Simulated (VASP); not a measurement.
# In (Fmmm) in VASP: further runs

Runs on In. Level: PBE. Tasks: single point.

Everything below comes from runs of VASP 6.6.1. Logs are shortened: lines on timing, memory, paths and dates and some standing lists are left out, and cuts for length are marked.

## (1) The cell of the first run

Symmetry: Fmmm, No. 69, orthorhombic system. Conventional cell: a = 4.449 Å, b = 4.730 Å, c = 4.858 Å, α = 90.00°, β = 90.00°, γ = 90.00°. Within 4.5 Å of In (site symmetry mmm) lie 14 In at 3.25 to 4.45 Å.

## (2) Single point, PBE (engineering shear strain xy -0.0267, normal strain along z -0.0700)

INCAR reads:

```
SYSTEM = In
PREC = Accurate
ENCUT = 520
EDIFF = 1E-6
ISMEAR = 0
SIGMA = 0.15
LREAL = .FALSE.
LASPH = .TRUE.
NELM = 60
ALGO = Fast
ISIF = 2
LWAVE = .FALSE.
LCHARG = .FALSE.
GGA = PE
NBANDS = 12
```

KPOINTS reads:

```
Automatic mesh
0
G
  18 18 18
  0 0 0
```

POSCAR reads:

```
In
1.0
   -1.7177366470      1.7177366470      2.2246466866
    1.7177366470     -1.7177366470      2.2246466866
    1.6724772910      1.6724772910     -2.2246466866
In
1
Direct
    0.0000000000      0.0000000000      0.0000000000
```

Potentials or basis: VASP PAW PBE potentials, release 64 (In_d).

Command:

```bash
$ cat potpaw_PBE.64/In_d/POTCAR > POTCAR
$ mpirun -np 1 vasp_std > vasp.out
```

OUTCAR:

```text
SYSTEM = In
   PREC = Accurate
   ENCUT = 520
   EDIFF = 1E-6
   ISMEAR = 0
   LREAL = .FALSE.
   LASPH = .TRUE.
   NELM = 60
   ISIF = 2
   GGA = PE

 ion  position               nearest neighbor table
   1  0.000  0.000  0.000-

  LATTYP: Found a face centered orthorhombic cell.
 ALAT       =     4.4492933732
 B/A-ratio  =     1.0631980718
 C/A-ratio  =     1.0919695597

  Lattice vectors:

 A1 = (  -0.0452593560,   3.3902139380,   0.0000000000)
 A2 = (  -1.7177366470,   1.7177366470,   2.2246466866)
 A3 = (   1.6724772910,   1.6724772910,   2.2246466866)

Analysis of symmetry for initial positions (statically):
=====================================================================
 Subroutine PRICEL returns:
 Original cell was already a primitive cell.

 Routine SETGRP: Setting up the symmetry group for a
 face centered orthorhombic supercell.

 Subroutine GETGRP returns: Found  8 space group operations
 (whereof  8 operations were pure point group operations)
 out of a pool of  8 trial point group operations.

The static configuration has the point symmetry D_2h.

Analysis of symmetry for dynamics (positions and initial velocities):
=====================================================================
 Subroutine PRICEL returns:
 Original cell was already a primitive cell.

 Routine SETGRP: Setting up the symmetry group for a
 face centered orthorhombic supercell.

 Subroutine GETGRP returns: Found  8 space group operations
 (whereof  8 operations were pure point group operations)
 out of a pool of  8 trial point group operations.

The dynamic configuration has the point symmetry D_2h.

 Subroutine INISYM returns: Found  8 space group operations
 (whereof  8 operations are pure point group operations),
 and found     1 'primitive' translations

----------------------------------------------------------------------------------------

                                     Primitive cell

  volume of cell :      25.5645

  direct lattice vectors                    reciprocal lattice vectors
    -1.717736647  1.717736647  2.224646687     0.003938507  0.295019215  0.224754791
     1.717736647 -1.717736647  2.224646687     0.295019215  0.003938507  0.224754791
     1.672477291  1.672477291 -2.224646687     0.298957721  0.298957721  0.000000000

  length of vectors
     3.293978029  3.293978029  3.247062281     0.370899670  0.370899670  0.422790064

  position of ions in fractional coordinates (direct lattice)
     0.000000000  0.000000000  0.000000000

  ion indices of the primitive-cell ions
   primitive index   ion index
                 1           1

----------------------------------------------------------------------------------------

 KPOINTS: Automatic mesh

Automatic generation of k-mesh.
 Grid dimensions read from file:
 generate k-points for:   18   18   18

 Generating k-lattice:

  Cartesian coordinates                     Fractional coordinates (reciprocal lattice)
     0.000218806  0.016389956  0.012486377     0.055555556  0.000000000  0.000000000
     0.016389956  0.000218806  0.012486377     0.000000000  0.055555556  0.000000000
     0.016608762  0.016608762  0.000000000     0.000000000  0.000000000  0.055555556

  Length of vectors
     0.020605537  0.020605537  0.023488337

  Shift w.r.t. Gamma in fractional coordinates (k-lattice)
     0.000000000  0.000000000  0.000000000

 Subroutine IBZKPT returns following result:
 ===========================================

 Found    865 irreducible k-points:

 Following reciprocal coordinates:
            Coordinates               Weight
  0.000000  0.000000  0.000000      1.000000
  0.055556  0.000000 -0.000000      8.000000
  0.111111  0.000000 -0.000000      8.000000
  0.166667  0.000000  0.000000      8.000000
  0.222222 -0.000000  0.000000      8.000000
  0.277778 -0.000000  0.000000      8.000000
[... 16 lines left out ...]
 -0.277778  0.055556 -0.000000      8.000000
 -0.222222  0.055556  0.000000      8.000000
 [... further k-points ...]
   k-points           NKPTS =    865   k-points in BZ     NKDIM =    865   number of bands    NBANDS=     12
   number of dos      NEDOS =    301   number of ions     NIONS =      1
   total plane-waves  NPLWV =  13824
   dimension x,y,z NGX =    24 NGY =   24 NGZ =   24
   dimension x,y,z NGXF=    48 NGYF=   48 NGZF=   48
   ions per type =               1
   NGX,Y,Z   is equivalent  to a cutoff of  12.11, 12.11, 12.29 a.u.
   NGXF,Y,Z  is equivalent  to a cutoff of  24.23, 24.23, 24.58 a.u.
 SYSTEM =  In
   PREC   = accura    normal or accurate (medium, high low for compatibility)
   ISTART =      0    job   : 0-new  1-cont  2-samecut
   ICHARG =      2    charge: 1-file 2-atom 10-const
   ISPIN  =      1    spin polarized calculation?
   LNONCOLLINEAR =      F non collinear calculations
   LSORBIT =      F    spin-orbit coupling
   LASPH  =      T    aspherical Exc in radial PAW
   ENCUT  =  520.0 eV  38.22 Ry    6.18 a.u.   6.12  6.12  6.04*2*pi/ulx,y,z
   NELM   =     60;   NELMIN=  2; NELMDL= -5     # of ELM steps
   EDIFF  = 0.1E-05   stopping-criterion for ELM
   LREAL  =      F    real-space projection
   EDIFFG = 0.1E-04   stopping-criterion for IOM
   NSW    =      0    number of steps for IOM
   IBRION =     -1    ionic relax: 0-MD 1-quasi-New 2-CG
   NFREE  =      0    steps in history (QN), initial steepest desc. (CG)
   ISIF   =      2    stress and relaxation
   ISYM   =      2    0-nonsym 1-usesym 2-fastsym
   POTIM  = 0.5000    time-step for ionic-motion
   TEBEG  =    0.0;   TEEND  =   0.0 temperature during run
   PSTRESS=    0.0 pullay stress
   NELECT =      13.0000    total number of electrons
   NUPDOWN=      -1.0000    fix difference up-down
   EMIN   =  10.00;   EMAX   =-10.00  energy-range for DOS
   EFERMI =   0.00;   METHOD = LEGACY
   ISMEAR =     0;   SIGMA  =   0.15  broadening in eV -4-tet -1-fermi 0-gaus
   EFERMI_NEDOS =   21; number of points for ismear=-14 and -15
   IALGO  =     68    algorithm
   IMIX   =      4    mixing-type and parameters
     AMIX     =   0.40;   BMIX     =  1.00
     AMIX_MAG =   1.60;   BMIX_MAG =  1.00
  volume/ion in A,a.u.               =      25.56       172.52
  Fermi-wavevector in a.u.,A,eV,Ry     =   1.306702  2.469309 23.231553  1.707471
  Thomas-Fermi vector in A             =   2.437487
   LORBIT       =      0    0 simple, 1 ext, 2 COOP (PROOUT), +10 PAW based schemes
   GGA     = PE    functional components
   LHFCALC =     F    Hartree Fock is set to
   AEXX    =    0.0000 exact exchange contribution
   IVDW    =     0    specifies the selected vdW correction
   LEPSILON=     F    determine dielectric tensor
   LRPA    =     F    only Hartree local field effects (RPA)
 non-spin polarized calculation
 RMM-DIIS sequential band-by-band and
 Gauss-broadening in eV      SIGMA  =   0.15
  energy-cutoff  :      520.00
  volume of cell :       25.56
 maximum number of plane-waves:       707
   NGX = 13   NGY = 13   NGZ = 13

 number of electron      13.0000009 magnetization

 Free energy of the ion-electron system (eV)
  ---------------------------------------------------
  ext. energy  EPLUGINS =         0.00000000
  ---------------------------------------------------
  free energy    TOTEN  =        -2.54408733 eV

  energy without entropy =       -2.53892777  energy(sigma->0) =       -2.54150755

 E-fermi :   7.8103     XC(G=0): -10.3638

 val. band max:        7.8065613269   @ k =   0.3333   0.0556   0.0000
 cond. band min:       7.8122141492   @ k =   0.2778   0.1667   0.0556
 fundamental gap:      0.0056528222
 Fermi energy:         7.8103318491

 k-point     1 :       0.0000    0.0000    0.0000
  band No.  band energies     occupation
      1      -6.9273      2.00000
      2      -6.8843      2.00000
      3      -6.8060      2.00000
      4      -6.7480      2.00000
      5      -6.6418      2.00000
      6      -1.9171      2.00000
      7      18.4817      0.00000
      8      18.6426      0.00000
      9      18.7085      0.00000
     10      19.4244      0.00000
     11      21.9808      0.00000
     12      22.0227      0.00000

 k-point     2 :       0.0556    0.0000   -0.0000
  band No.  band energies     occupation
      1      -6.9225      2.00000
      2      -6.8805      2.00000
      3      -6.8042      2.00000
      4      -6.7473      2.00000
      5      -6.6439      2.00000
      6      -1.8482      2.00000
      7      17.6417      0.00000
      8      18.4556      0.00000
      9      18.4981      0.00000
     10      19.3018      0.00000
     11      22.2412      0.00000
     12      22.2570      0.00000

 k-point     3 :       0.1111    0.0000   -0.0000
  band No.  band energies     occupation
      1      -6.9118      2.00000
      2      -6.8718      2.00000
      3      -6.7985      2.00000
      4      -6.7422      2.00000
      5      -6.6487      2.00000
      6      -1.6405      2.00000
      7      15.8026      0.00000
      8      18.0628      0.00000
      9      18.2054      0.00000
     10      19.2650      0.00000
     11      22.4226      0.00000
     12      22.7821      0.00000
[... 286 lines left out ...]
 k-point    23 :      -0.2778    0.0556   -0.0000
  band No.  band energies     occupation
      1      -6.9237      2.00000
      2      -6.8618      2.00000
      3      -6.7748      2.00000
      4      -6.6802      2.00000
      5      -6.6154      2.00000
      6      -0.3600      2.00000
      7      10.8454      0.00000
      8      16.4333      0.00000
      9      17.0023      0.00000
     10      18.7727      0.00000
     11      20.4048      0.00000
     12      22.4195      0.00000

 k-point    24 :      -0.2222    0.0556    0.0000
  band No.  band energies     occupation
      1      -6.9248      2.00000
      2      -6.8488      2.00000
      3      -6.7741      2.00000
      4      -6.7214      2.00000
      5      -6.6328      2.00000
      6      -0.9440      2.00000
      7      12.7058      0.00000
      8      16.7743      0.00000
      9      17.5107      0.00000
     10      19.0689      0.00000
     11      20.4633      0.00000
     12      22.9388      0.00000

 [... further k-points ...]
[... 5 lines left out ...]
  --------------------------------------------------------------------------------------
  -------------------------------------------------------------------------------------
  Total        0.4694111      0.4694111      0.5075437     -0.0292299     -0.0000000     -0.0000000
  in kB       29.4188781     29.4188781     31.8087173     -1.8318934     -0.0000000     -0.0000000
  external PRESSURE =      30.2154911 kB  Pullay stress =       0.0000000 kB

 VOLUME and BASIS-vectors are now :
 -----------------------------------------------------------------------------
  energy-cutoff  :      520.00
  volume of cell :       25.56
      direct lattice vectors                 reciprocal lattice vectors
    -1.717736647  1.717736647  2.224646687     0.003938507  0.295019215  0.224754791
     1.717736647 -1.717736647  2.224646687     0.295019215  0.003938507  0.224754791
     1.672477291  1.672477291 -2.224646687     0.298957721  0.298957721  0.000000000

 POSITION                                       TOTAL-FORCE (eV/Angst)
 -----------------------------------------------------------------------------------
      0.00000      0.00000      0.00000         0.000000      0.000000      0.000000
 -----------------------------------------------------------------------------------
    total drift:                                0.000000     -0.000000      0.000000

  FREE ENERGIE OF THE ION-ELECTRON SYSTEM (eV)
  ---------------------------------------------------
  free  energy   TOTEN  =        -2.5440873290 eV

  energy  without entropy=       -2.5389277667  energy(sigma->0) =       -2.54150755
```

It took 3.6 min on 1 thread of Oxide Virtual Turin-like, shared host; peak memory 0.32 GiB.

What came out:

```
Free energy            : -2.5441 eV
Pressure               : 3.0 GPa
Band gap on the k mesh : zero (an odd number of electrons rules out a gap without spin polarisation)
```

Caveat: the cell differs from its parent crystal (engineering shear strain xy -0.0267, normal strain along z -0.0700); the cell stands under pressure; spin-orbit coupling is left out, which moves the levels of the heavy elements.

## (3) Single point, PBE (engineering shear strain xy -0.0267, normal strain along z -0.0467)

INCAR reads:

```
SYSTEM = In
  PREC = Accurate
  ENCUT = 520
  EDIFF = 1E-7
  ISMEAR = 0
  SIGMA = 0.15
  LREAL = .FALSE.
  LASPH = .TRUE.
  NELM = 60
  ALGO = Fast
  ISIF = 2
  LWAVE = .FALSE.
  LCHARG = .FALSE.
  GGA = PE
  NBANDS = 12
```

KPOINTS is that of step 2.

POSCAR reads:

```
In
1.0
   -1.7177366470      1.7177366470      2.2803824584
    1.7177366470     -1.7177366470      2.2803824584
    1.6724772910      1.6724772910     -2.2803824584
In
1
Direct
    0.0000000000      0.0000000000      0.0000000000
```

Potentials or basis: VASP PAW PBE potentials, release 64 (In_d).

Command:

```bash
$ cat potpaw_PBE.64/In_d/POTCAR > POTCAR
$ mpirun -np 1 vasp_std > vasp.out
```

Run time: 4.8 min. Hardware: 1 thread of Oxide Virtual Turin-like, shared host; peak memory 0.33 GiB.

It converged, with:

```yaml
Free_energy: -2.5544 eV
Pressure: 1.8 GPa
Band_gap_on_the_k_mesh: zero (an odd number of electrons rules out a gap without spin polarisation)
```

Levels at points of the mesh, in eV from the Fermi level:
```
           k point  band 3  band 4  band 5  band 6  band 7  band 8  band 9  band 10
(0.00, 0.00, 0.00)  -14.61  -14.52  -14.45   -9.55   10.47   10.57   10.63    11.53
(0.50, 0.00, 0.00)  -14.61  -14.34  -14.31   -4.33   -3.39    7.83    8.80    11.04
(0.50, 0.50, 0.00)  -14.34  -14.31  -14.28   -2.62   -2.52    4.35    4.54     7.85
(0.00, 0.00, 0.50)  -14.34  -14.32  -14.26   -2.26   -2.16    3.91    4.26     7.43
(0.50, 0.50, 0.50)  -14.34  -14.30  -14.27   -1.87   -1.53    3.49    3.65     6.83
```

Caveat: the cell differs from its parent crystal (engineering shear strain xy -0.0267, normal strain along z -0.0467); spin-orbit coupling is left out, which moves the levels of the heavy elements.

(Part 1 of 2 ends here.)
